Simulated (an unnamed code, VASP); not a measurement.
## ZnS in VASP and in the unnamed code

INCAR

```
SYSTEM = ZnS
PREC     = Accurate       ! precision mode
ENCUT    = 500            ! plane-wave cutoff, eV
EDIFF    = 1E-7           ! SCF threshold, eV
ISMEAR   = 0              ! smearing method
SIGMA    = 0.1            ! smearing width, eV
LREAL    = .False.        ! projectors in reciprocal space
LASPH    = .True.         ! aspherical terms in the spheres
NELM     = 120            ! most SCF steps
ALGO     = Normal         ! electronic algorithm
ISIF     = 3              ! what is computed and relaxed
LWAVE    = .False.        ! write WAVECAR
LCHARG   = .False.        ! write CHGCAR
GGA      = PS             ! functional
IBRION   = 2              ! ionic algorithm
NSW      = 80             ! ionic steps
EDIFFG   = -0.05          ! ionic threshold
GGA_COMPAT= .False.      
NELMIN   = 4
```

The input KPOINTS:

```
regular mesh
0
Gamma
  6 6 6
  0 0 0
```

Contents of POSCAR:

```
ZnS
1.0
    0.0000000000      2.9006823231      2.9006823231
    2.9006823231      0.0000000000      2.9006823231
    2.9006823231      2.9006823231      0.0000000000
Zn S
1 1
Direct
    0.0000000000      0.0000000000      0.0000000000
    0.2500000000      0.2500000000      0.2500000000
```

Input for the unnamed code:

```yaml
crystal:
  lattice:
    - [0.0, 2.9006823231, 2.9006823231]
    - [2.9006823231, 0.0, 2.9006823231]
    - [2.9006823231, 2.9006823231, 0.0]
  atoms:
    - { symbol: Zn, position: [0.0, 0.0, 0.0] }
    - { symbol: S, position: [0.25, 0.25, 0.25] }
basis:
  ecutwfc: 420
kpoints:
  mp_grid: { grid: [6, 6, 6] }
hamiltonian:
  xc: pbesol
scf:
  occupations: { method: gaussian, width: 0.1 }
output:
  forces: true
  stress: true
  eigenvalues: true
relax:
  adjacent_minimum: "off"
  f_tol: 0.05
  max_steps: 60
  cell: { stress_tol: 0.5 }
```

Alike in both runs: task relaxation of cell and atoms; functional PBEsol; k mesh 6 × 6 × 6; occupations gaussian, width 0.1 eV; no spin polarisation.

|  | VASP | unnamed code |
| --- | --- | --- |
| version | VASP 6.6.1 | unnamed code |
| potentials or method | VASP PAW PBE potentials, release 64 (Zn, S), cutoff 500 eV | scalar-relativistic, plane waves, PAW |
| valence electrons in the cell | 18 | 18 |

The unnamed code gave:

| Property | Result |
| --- | --- |
| gap on the k mesh at the Fermi level, each at its own relaxed structure (eV) | 2.08 |
| relaxed volume (Å³/atom) | 19.24 |
| relaxed cell length with the largest relative difference (Å) | 3.789 |

Question: Which values does VASP return?

Answer: gap on the k mesh at the Fermi level, each at its own relaxed structure (eV): 2.08; relaxed volume (Å³/atom): 19.25; relaxed cell length with the largest relative difference (Å): 3.790.

VASP's potentials were made for PBE, not for PBEsol.

Noted on VASP's run: the volume moved by over 15 %.

Cost of the runs:

|  | VASP | unnamed code |
| --- | --- | --- |
| wall time | not given | 5.1 s |
| run on | 1 core | 1 thread |
| processor | Intel Xeon 6975P-C (Granite Rapids) | AMD EPYC 7R43 (Zen 3) |
| launch command | `mpirun -np 1 vasp_std > vasp.out` | `dft run input.yaml --threads 1 --pin off --max-ram 2560MiB --backend cpu --events-out ev --progress --plain --runs-dir out` |

Each time is that of a single run on a host shared with other jobs, which can slow it. The unnamed code's time covers its whole relaxation, of 6 steps. The unnamed code was a development build.
